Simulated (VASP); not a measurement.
# Zn15Se17 (a cell with a defect) in VASP: notebook

The runs below take Zn15Se17 (a cell with a defect) through single point, with PBE.

Program: VASP 6.6.1. These are calculated values, not measurements. Logs are shortened: lines on timing, memory, paths and dates and some standing lists are left out, and cuts for length are marked.

**1. The cell of the first run**

The cell holds a defect, 32 atoms: a = 9.928 Å, b = 9.928 Å, c = 9.928 Å, α = 109.47°, β = 109.47°, γ = 109.47°.

**2. Single point, PBE**

INCAR

```
PREC = Accurate
ENCUT = 520
EDIFF = 1E-6
ISMEAR = 0
SIGMA = 0.01
LREAL = Auto
LASPH = True
NELM = 80
ALGO = Normal
ISIF = 2
LWAVE = False
LCHARG = False
GGA = PE
NBANDS = 163
LUSENCCL = False
```

KPOINTS

```
Automatic mesh
0
Gamma
  2 2 2
  0.5 0.5 0.5
```

POSCAR

```
Zn15Se17
1.0
    5.7317611761      5.7317611761     -5.7317611761
   -5.7317611761      5.7317611761      5.7317611761
    5.7317611761     -5.7317611761      5.7317611761
Se Zn
17 15
Direct
    0.4996735061      0.4168529813      0.0002580297
    0.4996909241      0.7533774173      1.0002280265
    0.2503468215      0.7553742905      0.2477980573
   -0.0037802427      0.7467834478      0.4967273993
    0.4996626670      1.0048362277      0.7494104575
    0.7472220899      0.7553459066      0.7508359840
    0.2488185452      1.0048028613      1.0002294697
   -0.0034093048      0.0047229900      0.2495663811
    0.4996911709      0.2502394604      0.5036996436
    0.7490114144      0.0046891521      0.4971251634
    0.2242321546      0.2267373551      0.7248103271
    0.0031123322      0.2502392155      0.0001936449
    0.4996479288      0.5021025067      0.2756188584
    0.7505303953      0.2556614531      0.2510952877
    0.2521342189      0.5077976358      0.5033044839
    0.0027812453      0.5078149124      0.7526420383
    0.7750964433      0.5021641887      0.0002323248
    0.2418891113      0.5059961633      0.2505346773
   -0.0006040977      0.4993582421      0.4998961026
    0.4996819234      0.7607243429      0.7612601352
    0.7500342195      0.5060090367      0.7424831984
    0.2607513167      0.7607298439      0.0002391966
    0.0077592371      0.7637579454      0.2579420655
    0.4996832743     -0.0003539359      0.5005862848
    0.7574285303      0.7637302819      0.5082817425
    0.2462179877     -0.0071686292      0.7468078871
   -0.0000366615     -0.0003628307      0.0001895469
    0.4996733573      0.2462257657      0.2536446111
    0.7386210888     -0.0003297560      0.2391781705
    0.2493570564      0.2556607985      0.4921389330
   -0.0084400775      0.2556862547      0.7498771497
    0.7530921005      0.2462771741      0.0002613594
```

Potentials or basis: VASP PAW PBE potentials, release 64 (Se, Zn).

On the command line:

```
> cat potpaw_PBE.64/Se/POTCAR potpaw_PBE.64/Zn/POTCAR > POTCAR
> mpirun -np 1 vasp_std > vasp.out
```

OUTCAR:

```text
PREC = Accurate
   ENCUT = 520
   EDIFF = 1E-6
   ISMEAR = 0
   LREAL = Auto
   LASPH = True
   NELM = 80
   ISIF = 2
   GGA = PE

 ion  position               nearest neighbor table
   1  0.500  0.417  0.000-  13 2.58  17 2.58  11 2.58
   2  0.500  0.753  0.000-  29 2.40  22 2.40  20 2.40
   3  0.250  0.755  0.248-  18 2.46  24 2.47  23 2.47  22 2.51
   4  0.996  0.747  0.497-  23 2.47  25 2.47  26 2.47  19 2.48
   5  0.500  0.005  0.749-  24 2.45  20 2.47  32 2.47  26 2.47
   6  0.747  0.755  0.751-  21 2.46  27 2.47  25 2.47  20 2.51
   7  0.249  0.005  0.000-  27 2.45  22 2.47  26 2.47  28 2.47
   8  0.997  0.005  0.250-  23 2.46  27 2.47  30 2.47  29 2.51
[... 22 lines left out ...]
  31  0.992  0.256  0.750-  16 2.46  12 2.47  10 2.47  11 2.50
  32  0.753  0.246  0.000-  12 2.47  14 2.47   5 2.47  17 2.48

  LATTYP: Found a body centered cubic cell.
 ALAT       =    11.4635223522

  Lattice vectors:

 A1 = (   5.7317611761,   5.7317611761,  -5.7317611761)
 A2 = (  -5.7317611761,   5.7317611761,   5.7317611761)
 A3 = (   5.7317611761,  -5.7317611761,   5.7317611761)

Analysis of symmetry for initial positions (statically):
=====================================================================
 Subroutine PRICEL returns:
 Original cell was already a primitive cell.

 Routine SETGRP: Setting up the symmetry group for a
 body centered cubic supercell.

 Subroutine GETGRP returns: Found  1 space group operations
 (whereof  1 operations were pure point group operations)
 out of a pool of 48 trial point group operations.

The static configuration has the point symmetry C_1 .

Analysis of symmetry for dynamics (positions and initial velocities):
=====================================================================
 Subroutine PRICEL returns:
 Original cell was already a primitive cell.

 Routine SETGRP: Setting up the symmetry group for a
 body centered cubic supercell.

 Subroutine GETGRP returns: Found  1 space group operations
 (whereof  1 operations were pure point group operations)
 out of a pool of 48 trial point group operations.

The dynamic configuration has the point symmetry C_1 .

 Subroutine INISYM returns: Found  1 space group operations
 (whereof  1 operations are pure point group operations),
 and found     1 'primitive' translations

----------------------------------------------------------------------------------------

                                     Primitive cell

  volume of cell :     753.2242

  direct lattice vectors                    reciprocal lattice vectors
     5.731761176  5.731761176 -5.731761176     0.087233223  0.087233223  0.000000000
    -5.731761176  5.731761176  5.731761176     0.000000000  0.087233223  0.087233223
     5.731761176 -5.731761176  5.731761176     0.087233223  0.000000000  0.087233223

  length of vectors
     9.927701574  9.927701574  9.927701574     0.123366407  0.123366407  0.123366407

  position of ions in fractional coordinates (direct lattice)
     0.499673506  0.416852981  0.000258030
     0.499690924  0.753377417  0.000228026
     0.250346822  0.755374291  0.247798057
     0.996219757  0.746783448  0.496727399
     0.499662667  0.004836228  0.749410457
     0.747222090  0.755345907  0.750835984
[... 24 lines left out ...]
     0.991559923  0.255686255  0.749877150
     0.753092100  0.246277174  0.000261359

  ion indices of the primitive-cell ions
   primitive index   ion index
                 1           1
                 2           2
                 3           3
                 4           4
                 5           5
                 6           6
[... 24 lines left out ...]
                31          31
                32          32

----------------------------------------------------------------------------------------

 KPOINTS: Automatic mesh

Automatic generation of k-mesh.
 Grid dimensions read from file:
 generate k-points for:    2    2    2

 Generating k-lattice:

  Cartesian coordinates                     Fractional coordinates (reciprocal lattice)
     0.043616611  0.043616611  0.000000000     0.500000000  0.000000000  0.000000000
     0.000000000  0.043616611  0.043616611     0.000000000  0.500000000  0.000000000
     0.043616611  0.000000000  0.043616611     0.000000000  0.000000000  0.500000000

  Length of vectors
     0.061683203  0.061683203  0.061683203

  Shift w.r.t. Gamma in fractional coordinates (k-lattice)
     0.500000000  0.500000000  0.500000000

 Subroutine IBZKPT returns following result:
 ===========================================

 Found      4 irreducible k-points:

 Following reciprocal coordinates:
            Coordinates               Weight
  0.250000  0.250000  0.250000      2.000000
 -0.250000  0.250000  0.250000      2.000000
  0.250000 -0.250000  0.250000      2.000000
  0.250000  0.250000 -0.250000      2.000000
   k-points           NKPTS =      4   k-points in BZ     NKDIM =      4   number of bands    NBANDS=    163
   number of dos      NEDOS =    301   number of ions     NIONS =     32
   total plane-waves  NPLWV = 512000
   dimension x,y,z NGX =    80 NGY =   80 NGZ =   80
   dimension x,y,z NGXF=   160 NGYF=  160 NGZF=  160
   ions per type =              17  15
   NGX,Y,Z   is equivalent  to a cutoff of  13.40, 13.40, 13.40 a.u.
   NGXF,Y,Z  is equivalent  to a cutoff of  26.79, 26.79, 26.79 a.u.
 SYSTEM =  unknown system
   PREC   = accura    normal or accurate (medium, high low for compatibility)
   ISTART =      0    job   : 0-new  1-cont  2-samecut
   ICHARG =      2    charge: 1-file 2-atom 10-const
   ISPIN  =      1    spin polarized calculation?
   LNONCOLLINEAR =      F non collinear calculations
   LSORBIT =      F    spin-orbit coupling
   LASPH  =      T    aspherical Exc in radial PAW
   ENCUT  =  520.0 eV  38.22 Ry    6.18 a.u.  18.46 18.46 18.46*2*pi/ulx,y,z
   NELM   =     80;   NELMIN=  2; NELMDL= -5     # of ELM steps
   EDIFF  = 0.1E-05   stopping-criterion for ELM
   LREAL  =      T    real-space projection
   EDIFFG = 0.1E-04   stopping-criterion for IOM
   NSW    =      0    number of steps for IOM
   IBRION =     -1    ionic relax: 0-MD 1-quasi-New 2-CG
   NFREE  =      0    steps in history (QN), initial steepest desc. (CG)
   ISIF   =      2    stress and relaxation
   ISYM   =      2    0-nonsym 1-usesym 2-fastsym
   POTIM  = 0.5000    time-step for ionic-motion
   TEBEG  =    0.0;   TEEND  =   0.0 temperature during run
   PSTRESS=    0.0 pullay stress
   NELECT =     282.0000    total number of electrons
   NUPDOWN=      -1.0000    fix difference up-down
   EMIN   =  10.00;   EMAX   =-10.00  energy-range for DOS
   EFERMI =   0.00;   METHOD = LEGACY
   ISMEAR =     0;   SIGMA  =   0.01  broadening in eV -4-tet -1-fermi 0-gaus
   EFERMI_NEDOS =   21; number of points for ismear=-14 and -15
   IALGO  =     38    algorithm
   IMIX   =      4    mixing-type and parameters
     AMIX     =   0.40;   BMIX     =  1.00
     AMIX_MAG =   1.60;   BMIX_MAG =  1.00
  volume/ion in A,a.u.               =      23.54       158.84
  Fermi-wavevector in a.u.,A,eV,Ry     =   1.179912  2.229711 18.941941  1.392193
  Thomas-Fermi vector in A             =   2.316215
   LORBIT       =      0    0 simple, 1 ext, 2 COOP (PROOUT), +10 PAW based schemes
   GGA     = PE    functional components
   LHFCALC =     F    Hartree Fock is set to
   AEXX    =    0.0000 exact exchange contribution
   IVDW    =     0    specifies the selected vdW correction
   LEPSILON=     F    determine dielectric tensor
   LRPA    =     F    only Hartree local field effects (RPA)
 non-spin polarized calculation
 Gauss-broadening in eV      SIGMA  =   0.01
  energy-cutoff  :      520.00
  volume of cell :      753.22
 maximum number of plane-waves:     20329
 NGX is ok and might be reduce to    80

 number of electron     281.9999915 magnetization

 Free energy of the ion-electron system (eV)
  ---------------------------------------------------
  ext. energy  EPLUGINS =         0.00000000
  ---------------------------------------------------
  free energy    TOTEN  =       -95.92591738 eV

  energy without entropy =      -95.92591738  energy(sigma->0) =      -95.92591738

 E-fermi :   1.9593     XC(G=0):  -9.1879

 val. band max:        1.8596006287   @ k =   0.2500   0.2500  -0.2500
 cond. band min:       3.2250057579   @ k =   0.2500   0.2500   0.2500
 fundamental gap:      1.3654051292
 Fermi energy:         1.9592567616

 k-point     1 :       0.2500    0.2500    0.2500
  band No.  band energies     occupation
      1     -12.3582      2.00000
      2     -11.3926      2.00000
      3     -11.3924      2.00000
      4     -11.2773      2.00000
      5     -11.0068      2.00000
      6     -10.9948      2.00000
[... 145 lines left out ...]
    152       5.1416      0.00000
    153       5.1750      0.00000

 k-point     2 :      -0.2500    0.2500    0.2500
  band No.  band energies     occupation
      1     -12.3629      2.00000
      2     -11.4537      2.00000
      3     -11.2651      2.00000
      4     -11.1587      2.00000
      5     -11.1361      2.00000
      6     -11.0224      2.00000
[... 145 lines left out ...]
    152       5.4150      0.00000
    153       5.4960      0.00000

 k-point     3 :       0.2500   -0.2500    0.2500
  band No.  band energies     occupation
      1     -12.3629      2.00000
      2     -11.4536      2.00000
      3     -11.2655      2.00000
      4     -11.1584      2.00000
      5     -11.1359      2.00000
      6     -11.0224      2.00000
[... 145 lines left out ...]
    152       5.4146      0.00000
    153       5.4962      0.00000

 k-point     4 :       0.2500    0.2500   -0.2500
  band No.  band energies     occupation
      1     -12.3629      2.00000
      2     -11.4536      2.00000
      3     -11.2653      2.00000
      4     -11.1585      2.00000
      5     -11.1360      2.00000
      6     -11.0224      2.00000
[... 145 lines left out ...]
    152       5.4146      0.00000
    153       5.4961      0.00000
 [bands above 153 left out]

------------------------ aborting loop because EDIFF is reached ----------------------------------------

  FORCE on cell =-STRESS in cart. coord.  units (eV):
  Direction    XX          YY          ZZ          XY          YZ          ZX
  --------------------------------------------------------------------------------------
  -------------------------------------------------------------------------------------
  Total        6.4845379      6.4912404      6.4843064     -1.4030189      1.3995861     -1.3955927
  in kB       13.7932106     13.8074672     13.7927180     -2.9843507      2.9770488     -2.9685544
  external PRESSURE =      13.7977986 kB  Pullay stress =       0.0000000 kB

 VOLUME and BASIS-vectors are now :
 -----------------------------------------------------------------------------
  energy-cutoff  :      520.00
  volume of cell :      753.22
      direct lattice vectors                 reciprocal lattice vectors
     5.731761176  5.731761176 -5.731761176     0.087233223  0.087233223  0.000000000
    -5.731761176  5.731761176  5.731761176     0.000000000  0.087233223  0.087233223
     5.731761176 -5.731761176  5.731761176     0.087233223  0.000000000  0.087233223

 POSITION                                       TOTAL-FORCE (eV/Angst)
 -----------------------------------------------------------------------------------
      0.47619      5.25183     -0.47323        -0.012145      0.010092      0.009573
     -1.45276      7.18098      1.45538         0.013598     -0.013715     -0.013407
     -1.47438      4.34423      4.31502        -0.003963      0.003096     -0.006414
      4.27683      7.14336      1.41741        -0.005734     -0.009833     -0.006732
      7.13167     -1.40377      1.45921        -0.001413     -0.000500      0.001487
      4.25705      4.30875      4.35018        -0.003377     -0.002971      0.001114
[... 24 lines left out ...]
      8.51597      2.85080      0.08026         0.001227     -0.001984     -0.000583
      2.90644      5.72665     -2.90344         0.000874     -0.000778     -0.001751
 -----------------------------------------------------------------------------------
    total drift:                               -0.028407      0.015110      0.024406

  FREE ENERGIE OF THE ION-ELECTRON SYSTEM (eV)
  ---------------------------------------------------
  free  energy   TOTEN  =       -95.9259173797 eV

  energy  without entropy=      -95.9259173797  energy(sigma->0) =      -95.92591738
```

It took 2.6 min on 1 × NVIDIA H100 80GB with 1 thread of AMD EPYC 7R13 (Zen 3), shared host; peak memory 1.8 GiB.

Results:

```
Free energy            : -95.9259 eV
Pressure               : 1.4 GPa
Largest force          : 0.024 eV/Å
Band gap on the k mesh : 1.37 eV
```

Forces on the atoms (eV/Å):
```
Se  -0.012  0.010  0.010
Se   0.014 -0.014 -0.013
Se  -0.004  0.003 -0.006
Se  -0.006 -0.010 -0.007
Se  -0.001 -0.001  0.001
Se  -0.003 -0.003  0.001
Se  -0.004 -0.002  0.002
Se  -0.003 -0.004  0.004
Se   0.007 -0.008  0.005
Se  -0.002  0.005 -0.004
Se  -0.004  0.011  0.013
Se   0.012  0.007 -0.010
Se  -0.010  0.008  0.008
Se  -0.001  0.000  0.000
Se   0.003  0.006  0.002
Se   0.003  0.002  0.004
Se  -0.012  0.004  0.010
Zn   0.000 -0.001 -0.001
Zn   0.002  0.000  0.000
Zn   0.000  0.000 -0.010
Zn  -0.001  0.000 -0.002
Zn  -0.001 -0.010  0.001
Zn   0.002  0.000  0.001
Zn   0.000  0.000 -0.002
Zn   0.002  0.001 -0.001
Zn   0.002  0.000 -0.001
Zn   0.001 -0.002  0.001
Zn   0.002 -0.001 -0.001
Zn   0.011  0.001  0.000
Zn   0.001  0.000 -0.002
Zn   0.001 -0.002 -0.001
Zn   0.001 -0.001 -0.002
```

Stress tensor (GPa, compression positive):
```
 1.38 -0.30 -0.30
-0.30  1.38  0.30
-0.30  0.30  1.38
```

(Continued in part 2 of 2.)
